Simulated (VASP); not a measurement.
# N (Im-3m) in VASP: further runs

The runs below take N through single point, with PBE, LDA, PBEsol.

Program: VASP 6.6.1. These are calculated values, not measurements. Logs are shortened: lines on timing, memory, paths and dates and some standing lists are left out, and cuts for length are marked.

## Step 1: The cell of the first run

The structure is cubic, space group Im-3m (No. 229). The conventional cell has a = 2.437 Å, b = 2.437 Å, c = 2.437 Å, α = 90.00°, β = 90.00°, γ = 90.00°. Within 2.8 Å of N (site symmetry m-3m) lie 14 N at 2.11 to 2.44 Å.

## Step 2: Single point, PBE

INCAR reads:

```
  PREC = Accurate
  ENCUT = 600
  EDIFF = 1E-6
  ISMEAR = -1
  SIGMA = 0.05
  LREAL = False
  LASPH = True
  NELM = 120
  ALGO = Normal
  ISIF = 2
  LWAVE = False
  LCHARG = False
  GGA = PE
  NBANDS = 8
  GGA_COMPAT = False
```

KPOINTS reads:

```
regular mesh
0
Gamma
  16 16 16
```

POSCAR reads:

```
N
1.0
   -1.2185169241      1.2185169241      1.2185169241
    1.2185169241     -1.2185169241      1.2185169241
    1.2185169241      1.2185169241     -1.2185169241
N
1
Direct
    0.0000000000      0.0000000000      0.0000000000
```

Potentials or basis: VASP PAW PBE potentials, release 64 (N).

Started as:

```bash
cat potpaw_PBE.64/N/POTCAR > POTCAR
mpirun -np 1 vasp_std > vasp.out
```

OUTCAR:

```text
PREC = Accurate
   ENCUT = 600
   EDIFF = 1E-6
   ISMEAR = -1
   LREAL = False
   LASPH = True
   NELM = 120
   ISIF = 2
   GGA = PE

 ion  position               nearest neighbor table
   1  0.000  0.000  0.000-

  LATTYP: Found a body centered cubic cell.
 ALAT       =     2.4370338482

  Lattice vectors:

 A1 = (  -1.2185169241,   1.2185169241,   1.2185169241)
 A2 = (   1.2185169241,  -1.2185169241,   1.2185169241)
 A3 = (   1.2185169241,   1.2185169241,  -1.2185169241)

Analysis of symmetry for initial positions (statically):
=====================================================================
 Subroutine PRICEL returns:
 Original cell was already a primitive cell.

 Routine SETGRP: Setting up the symmetry group for a
 body centered cubic supercell.

 Subroutine GETGRP returns: Found 48 space group operations
 (whereof 48 operations were pure point group operations)
 out of a pool of 48 trial point group operations.

The static configuration has the point symmetry O_h .

Analysis of symmetry for dynamics (positions and initial velocities):
=====================================================================
 Subroutine PRICEL returns:
 Original cell was already a primitive cell.

 Routine SETGRP: Setting up the symmetry group for a
 body centered cubic supercell.

 Subroutine GETGRP returns: Found 48 space group operations
 (whereof 48 operations were pure point group operations)
 out of a pool of 48 trial point group operations.

The dynamic configuration has the point symmetry O_h .

 Subroutine INISYM returns: Found 48 space group operations
 (whereof 48 operations are pure point group operations),
 and found     1 'primitive' translations

----------------------------------------------------------------------------------------

                                     Primitive cell

  volume of cell :       7.2369

  direct lattice vectors                    reciprocal lattice vectors
    -1.218516924  1.218516924  1.218516924     0.000000000  0.410334883  0.410334883
     1.218516924 -1.218516924  1.218516924     0.410334883  0.000000000  0.410334883
     1.218516924  1.218516924 -1.218516924     0.410334883  0.410334883  0.000000000

  length of vectors
     2.110533222  2.110533222  2.110533222     0.580301157  0.580301157  0.580301157

  position of ions in fractional coordinates (direct lattice)
     0.000000000  0.000000000  0.000000000

  ion indices of the primitive-cell ions
   primitive index   ion index
                 1           1

----------------------------------------------------------------------------------------

 KPOINTS: regular mesh

Automatic generation of k-mesh.
 Grid dimensions read from file:
 generate k-points for:   16   16   16

 Generating k-lattice:

  Cartesian coordinates                     Fractional coordinates (reciprocal lattice)
     0.000000000  0.025645930  0.025645930     0.062500000  0.000000000  0.000000000
     0.025645930  0.000000000  0.025645930     0.000000000  0.062500000  0.000000000
     0.025645930  0.025645930  0.000000000     0.000000000  0.000000000  0.062500000

  Length of vectors
     0.036268822  0.036268822  0.036268822

  Shift w.r.t. Gamma in fractional coordinates (k-lattice)
     0.000000000  0.000000000  0.000000000

 Subroutine IBZKPT returns following result:
 ===========================================

 Found    145 irreducible k-points:

 Following reciprocal coordinates:
            Coordinates               Weight
  0.000000  0.000000  0.000000      1.000000
  0.062500  0.000000  0.000000     12.000000
  0.125000  0.000000  0.000000     12.000000
  0.187500  0.000000  0.000000     12.000000
  0.250000  0.000000  0.000000     12.000000
  0.312500  0.000000  0.000000     12.000000
[... 16 lines left out ...]
  0.187500  0.187500  0.000000     24.000000
  0.250000  0.187500  0.000000     48.000000
 [... further k-points ...]
   k-points           NKPTS =    145   k-points in BZ     NKDIM =    145   number of bands    NBANDS=      8
   number of dos      NEDOS =    301   number of ions     NIONS =      1
   total plane-waves  NPLWV =   5832
   dimension x,y,z NGX =    18 NGY =   18 NGZ =   18
   dimension x,y,z NGXF=    36 NGYF=   36 NGZF=   36
   ions per type =               1
   NGX,Y,Z   is equivalent  to a cutoff of  14.18, 14.18, 14.18 a.u.
   NGXF,Y,Z  is equivalent  to a cutoff of  28.36, 28.36, 28.36 a.u.
 SYSTEM =  unknown system
   PREC   = accura    normal or accurate (medium, high low for compatibility)
   ISTART =      0    job   : 0-new  1-cont  2-samecut
   ICHARG =      2    charge: 1-file 2-atom 10-const
   ISPIN  =      1    spin polarized calculation?
   LNONCOLLINEAR =      F non collinear calculations
   LSORBIT =      F    spin-orbit coupling
   LASPH  =      T    aspherical Exc in radial PAW
   ENCUT  =  600.0 eV  44.10 Ry    6.64 a.u.   4.22  4.22  4.22*2*pi/ulx,y,z
   NELM   =    120;   NELMIN=  2; NELMDL= -5     # of ELM steps
   EDIFF  = 0.1E-05   stopping-criterion for ELM
   LREAL  =      F    real-space projection
   EDIFFG = 0.1E-04   stopping-criterion for IOM
   NSW    =      0    number of steps for IOM
   IBRION =     -1    ionic relax: 0-MD 1-quasi-New 2-CG
   NFREE  =      0    steps in history (QN), initial steepest desc. (CG)
   ISIF   =      2    stress and relaxation
   ISYM   =      2    0-nonsym 1-usesym 2-fastsym
   POTIM  = 0.5000    time-step for ionic-motion
   TEBEG  =    0.0;   TEEND  =   0.0 temperature during run
   PSTRESS=    0.0 pullay stress
   NELECT =       5.0000    total number of electrons
   NUPDOWN=      -1.0000    fix difference up-down
   EMIN   =  10.00;   EMAX   =-10.00  energy-range for DOS
   EFERMI =   0.00;   METHOD = LEGACY
   ISMEAR =    -1;   SIGMA  =   0.05  broadening in eV -4-tet -1-fermi 0-gaus
   EFERMI_NEDOS =   21; number of points for ismear=-14 and -15
   IALGO  =     38    algorithm
   IMIX   =      4    mixing-type and parameters
     AMIX     =   0.40;   BMIX     =  1.00
     AMIX_MAG =   1.60;   BMIX_MAG =  1.00
  volume/ion in A,a.u.               =       7.24        48.84
  Fermi-wavevector in a.u.,A,eV,Ry     =   1.447260  2.734925 28.498245  2.094562
  Thomas-Fermi vector in A             =   2.565235
   LORBIT       =      0    0 simple, 1 ext, 2 COOP (PROOUT), +10 PAW based schemes
   GGA     = PE    functional components
   LHFCALC =     F    Hartree Fock is set to
   AEXX    =    0.0000 exact exchange contribution
   IVDW    =     0    specifies the selected vdW correction
   LEPSILON=     F    determine dielectric tensor
   LRPA    =     F    only Hartree local field effects (RPA)
 non-spin polarized calculation
  energy-cutoff  :      600.00
  volume of cell :        7.24
 maximum number of plane-waves:       250
 NGX is ok and might be reduce to    18
   NGX =  9   NGY =  9   NGZ =  9

 number of electron       5.0000000 magnetization

 Free energy of the ion-electron system (eV)
  ---------------------------------------------------
  ext. energy  EPLUGINS =         0.00000000
  ---------------------------------------------------
  free energy    TOTEN  =        -4.06937964 eV

  energy without entropy =       -4.06519753  energy(sigma->0) =       -4.06728858

 E-fermi :   5.7544     XC(G=0): -12.8372

 val. band max:        5.7142178624   @ k =  -0.4375   0.4375   0.1875
 cond. band min:       5.7677928672   @ k =  -0.3125   0.3125   0.2500
 fundamental gap:      0.0535750048
 Fermi energy:         5.7544102757

 k-point     1 :       0.0000    0.0000    0.0000
  band No.  band energies     occupation
      1     -14.6473      2.00000
      2      10.2156      0.00000
      3      10.2156      0.00000
      4      10.2156      0.00000
      5      30.7497      0.00000
      6      39.9178      0.00000
      7      39.9178      0.00000
      8      39.9178      0.00000

 k-point     2 :       0.0625    0.0000    0.0000
  band No.  band energies     occupation
      1     -14.4912      2.00000
      2       9.8547      0.00000
      3      10.0732      0.00000
      4      10.1914      0.00000
      5      30.8905      0.00000
      6      38.6780      0.00000
      7      38.8463      0.00000
      8      40.3853      0.00000

 k-point     3 :       0.1250    0.0000    0.0000
  band No.  band energies     occupation
      1     -14.0248      2.00000
      2       8.8165      0.00000
      3       9.6824      0.00000
      4      10.1212      0.00000
      5      31.1930      0.00000
      6      35.7588      0.00000
      7      36.8747      0.00000
      8      41.7482      0.00000

 k-point     4 :       0.1875    0.0000    0.0000
  band No.  band energies     occupation
      1     -13.2556      2.00000
      2       7.2164      0.00000
      3       9.1335      0.00000
      4      10.0136      0.00000
      5      30.9658      0.00000
      6      33.7025      0.00000
      7      34.9474      0.00000
      8      41.1827      0.00000

 k-point     5 :       0.2500    0.0000    0.0000
  band No.  band energies     occupation
      1     -12.1981      2.00000
      2       5.2101      1.99996
      3       8.5329      0.00000
      4       9.8827      0.00000
      5      29.3763      0.00000
      6      33.2951      0.00000
      7      33.6621      0.00000
      8      40.9605      0.00000

 k-point     6 :       0.3125    0.0000    0.0000
  band No.  band energies     occupation
      1     -10.8799      2.00000
      2       2.9729      2.00000
      3       7.9748      0.00000
      4       9.7481      0.00000
      5      27.7436      0.00000
      6      31.9836      0.00000
      7      34.2493      0.00000
      8      41.1923      0.00000

 k-point     7 :       0.3750    0.0000    0.0000
  band No.  band energies     occupation
      1      -9.3648      2.00000
      2       0.6994      2.00000
      3       7.5299      0.00000
      4       9.6312      0.00000
      5      26.5593      0.00000
      6      31.0372      0.00000
      7      34.8383      0.00000
      8      41.7529      0.00000

 k-point     8 :       0.4375    0.0000    0.0000
  band No.  band energies     occupation
      1      -7.8406      2.00000
      2      -1.3208      2.00000
      3       7.2456      0.00000
      4       9.5519      0.00000
      5      25.8592      0.00000
      6      30.4664      0.00000
      7      35.2548      0.00000
      8      42.3875      0.00000

 k-point     9 :       0.5000    0.0000    0.0000
  band No.  band energies     occupation
      1      -7.0223      2.00000
      2      -2.3118      2.00000
      3       7.1479      0.00000
      4       9.5237      0.00000
      5      25.6284      0.00000
      6      30.2757      0.00000
      7      35.4047      0.00000
      8      42.6849      0.00000

 k-point    10 :       0.0625    0.0625    0.0000
  band No.  band energies     occupation
      1     -14.1799      2.00000
      2       9.1600      0.00000
      3       9.8863      0.00000
      4      10.0577      0.00000
      5      31.1303      0.00000
      6      36.6939      0.00000
      7      37.2200      0.00000
      8      41.3276      0.00000
[... 78 lines left out ...]
 k-point    18 :       0.1875    0.1250    0.0000
  band No.  band energies     occupation
      1     -11.7521      2.00000
      2       4.9761      2.00000
      3       7.9172      0.00000
      4       9.4146      0.00000
      5      30.1198      0.00000
      6      31.6198      0.00000
      7      33.6488      0.00000
      8      41.1935      0.00000

 k-point    19 :       0.2500    0.1250   -0.0000
  band No.  band energies     occupation
      1     -10.4506      2.00000
      2       3.0340      2.00000
      3       7.1068      0.00000
      4       9.2177      0.00000
      5      28.6085      0.00000
      6      31.2663      0.00000
      7      33.7965      0.00000
      8      41.6512      0.00000

 k-point    20 :       0.3125    0.1250    0.0000
  band No.  band energies     occupation
      1      -8.9626      2.00000
      2       0.9567      2.00000
      3       6.4875      0.00000
      4       9.0559      0.00000
      5      27.5464      0.00000
      6      30.8996      0.00000
      7      34.1456      0.00000
      8      42.2275      0.00000

 k-point    21 :       0.3750    0.1250    0.0000
  band No.  band energies     occupation
      1      -7.4842      2.00000
      2      -0.9328      2.00000
      3       6.1064      0.00175
      4       8.9482      0.00000
      5      26.9237      0.00000
      6      30.6527      0.00000
      7      34.4498      0.00000
      8      42.7433      0.00000

 k-point    22 :       0.4375    0.1250   -0.0000
  band No.  band energies     occupation
      1      -6.7082      2.00000
      2      -1.8556      2.00000
      3       5.9782      0.02249
      4       8.9103      0.00000
      5      26.7189      0.00000
      6      30.5670      0.00000
      7      34.5697      0.00000
      8      42.9593      0.00000

 k-point    23 :       0.1875    0.1875    0.0000
  band No.  band energies     occupation
      1     -10.5910      2.00000
      2       3.6207      2.00000
      3       6.7552      0.00000
      4       9.1147      0.00000
      5      29.8407      0.00000
      6      30.3442      0.00000
      7      33.7166      0.00000
      8      41.7298      0.00000

 k-point    24 :       0.2500    0.1875    0.0000
  band No.  band energies     occupation
      1      -9.2142      2.00000
      2       2.0310      2.00000
      3       5.6567      1.75176
      4       8.8866      0.00000
      5      28.9208      0.00000
      6      30.2638      0.00000
      7      33.7626      0.00000
      8      42.4846      0.00000

 [... further k-points ...]
[... 5 lines left out ...]
  --------------------------------------------------------------------------------------
  -------------------------------------------------------------------------------------
  Total       -0.0248095     -0.0248095     -0.0248095      0.0000000      0.0000000      0.0000000
  in kB       -5.4925403     -5.4925403     -5.4925403      0.0000000      0.0000000      0.0000000
  external PRESSURE =      -5.4925403 kB  Pullay stress =       0.0000000 kB

 VOLUME and BASIS-vectors are now :
 -----------------------------------------------------------------------------
  energy-cutoff  :      600.00
  volume of cell :        7.24
      direct lattice vectors                 reciprocal lattice vectors
    -1.218516924  1.218516924  1.218516924     0.000000000  0.410334883  0.410334883
     1.218516924 -1.218516924  1.218516924     0.410334883  0.000000000  0.410334883
     1.218516924  1.218516924 -1.218516924     0.410334883  0.410334883  0.000000000

 POSITION                                       TOTAL-FORCE (eV/Angst)
 -----------------------------------------------------------------------------------
      0.00000      0.00000      0.00000         0.000000      0.000000      0.000000
 -----------------------------------------------------------------------------------
    total drift:                               -0.000000      0.000000      0.000000

  FREE ENERGIE OF THE ION-ELECTRON SYSTEM (eV)
  ---------------------------------------------------
  free  energy   TOTEN  =        -4.0693796370 eV

  energy  without entropy=       -4.0651975253  energy(sigma->0) =       -4.06728858
```

Run time: 12 s. Hardware: 1 thread of Intel Xeon 8259CL, shared host; peak memory 0.12 GiB.

Results:

```
Free energy : -4.0694 eV
Pressure    : -0.5 GPa
```

## Step 3: Single point, LDA

INCAR reads:

```
SYSTEM = N
PREC = Accurate
ENCUT = 600
EDIFF = 1E-6
ISMEAR = -1
SIGMA = 0.05
LREAL = .FALSE.
LASPH = .TRUE.
NELM = 120
ALGO = Normal
ISIF = 2
LWAVE = .FALSE.
LCHARG = .FALSE.
GGA = CA
NBANDS = 8
GGA_COMPAT = .FALSE.
```

KPOINTS reads:

```
regular mesh
0
G
  16 16 16
  0 0 0
```

POSCAR reads:

```
N
1.0
   -1.2185169242      1.2185169242      1.2185169242
    1.2185169242     -1.2185169242      1.2185169242
    1.2185169242      1.2185169242     -1.2185169242
N
1
Direct
    0.0000000000      0.0000000000      0.0000000000
```

Potentials or basis: VASP PAW LDA potentials, release 64 (N).

Started as:

```bash
cat potpaw_LDA.64/N/POTCAR > POTCAR
mpirun -np 1 vasp_std > vasp.out
```

OUTCAR:

```text
SYSTEM = N
   PREC = Accurate
   ENCUT = 600
   EDIFF = 1E-6
   ISMEAR = -1
   LREAL = .FALSE.
   LASPH = .TRUE.
   NELM = 120
   ISIF = 2
   GGA = CA

 ion  position               nearest neighbor table
   1  0.000  0.000  0.000-

  LATTYP: Found a body centered cubic cell.
 ALAT       =     2.4370338484

  Lattice vectors:

 A1 = (  -1.2185169242,   1.2185169242,   1.2185169242)
 A2 = (   1.2185169242,  -1.2185169242,   1.2185169242)
 A3 = (   1.2185169242,   1.2185169242,  -1.2185169242)
[... 434 lines left out ...]
  band No.  band energies     occupation
      1      -9.1989      2.00000
      2       1.9044      2.00000
      3       5.4495      1.80500
      4       8.6974      0.00000
      5      28.5566      0.00000
      6      29.9116      0.00000
      7      33.3405      0.00000
      8      42.1178      0.00000

 [... further k-points ...]
[... 5 lines left out ...]
  --------------------------------------------------------------------------------------
  -------------------------------------------------------------------------------------
  Total       -0.6819383     -0.6819383     -0.6819383      0.0000000      0.0000000      0.0000000
  in kB     -150.9735893   -150.9735893   -150.9735893      0.0000000      0.0000000      0.0000000
  external PRESSURE =    -150.9735893 kB  Pullay stress =       0.0000000 kB

 VOLUME and BASIS-vectors are now :
 -----------------------------------------------------------------------------
  energy-cutoff  :      600.00
  volume of cell :        7.24
      direct lattice vectors                 reciprocal lattice vectors
    -1.218516924  1.218516924  1.218516924     0.000000000  0.410334883  0.410334883
     1.218516924 -1.218516924  1.218516924     0.410334883  0.000000000  0.410334883
     1.218516924  1.218516924 -1.218516924     0.410334883  0.410334883  0.000000000

 POSITION                                       TOTAL-FORCE (eV/Angst)
 -----------------------------------------------------------------------------------
      0.00000      0.00000      0.00000        -0.000000      0.000000     -0.000000
 -----------------------------------------------------------------------------------
    total drift:                                0.000000     -0.000000     -0.000000

  FREE ENERGIE OF THE ION-ELECTRON SYSTEM (eV)
  ---------------------------------------------------
  free  energy   TOTEN  =        -4.9777905043 eV

  energy  without entropy=       -4.9734500010  energy(sigma->0) =       -4.97562025
```

OSZICAR:

```text
N       E                     dE             d eps       ncg     rms          rms(c)
DAV:   1    -0.720491446012E+00   -0.72049E+00   -0.28619E+03  2576   0.606E+02
DAV:   2    -0.497108045354E+01   -0.42506E+01   -0.38989E+01  2928   0.549E+01
DAV:   3    -0.497952744188E+01   -0.84470E-02   -0.84419E-02  2688   0.273E+00
DAV:   4    -0.497952970077E+01   -0.22589E-05   -0.22581E-05  3240   0.438E-02
DAV:   5    -0.497952970092E+01   -0.14876E-09   -0.48776E-09  2672   0.425E-04    0.944E-01
DAV:   6    -0.497763221371E+01    0.18975E-02   -0.46887E-03  2440   0.474E-01    0.520E-01
DAV:   7    -0.497773030029E+01   -0.98087E-04   -0.29399E-03  2440   0.388E-01    0.111E-01
DAV:   8    -0.497779040608E+01   -0.60106E-04   -0.58271E-05  2448   0.717E-02    0.699E-03
DAV:   9    -0.497779050430E+01   -0.98218E-07   -0.17771E-07  1728   0.489E-03
   1 F= -.49777905E+01 E0= -.49756203E+01  d E =-.434050E-02
```

stdout:

```text
POSCAR found type information on POSCAR N
 POSCAR found :  1 types and       1 ions
 scaLAPACK will be used
 LDA part: xc-table for (Slater(with rela. corr.)+CA(PZ))
 , standard interpolation
 POSCAR, INCAR and KPOINTS ok, starting setup
 FFT: planning ... GRIDC
 FFT: planning ... GRID_SOFT
 FFT: planning ... GRID
 WAVECAR not read
 entering main loop
```

Run time: 8.6 s. Hardware: 1 thread of Intel Xeon 8259CL, shared host; peak memory 0.11 GiB.

What came out:

| Property | Result |
| --- | --- |
| Free energy | -4.9778 eV |
| Pressure | -15.1 GPa |

(Continued in part 2 of 2.)
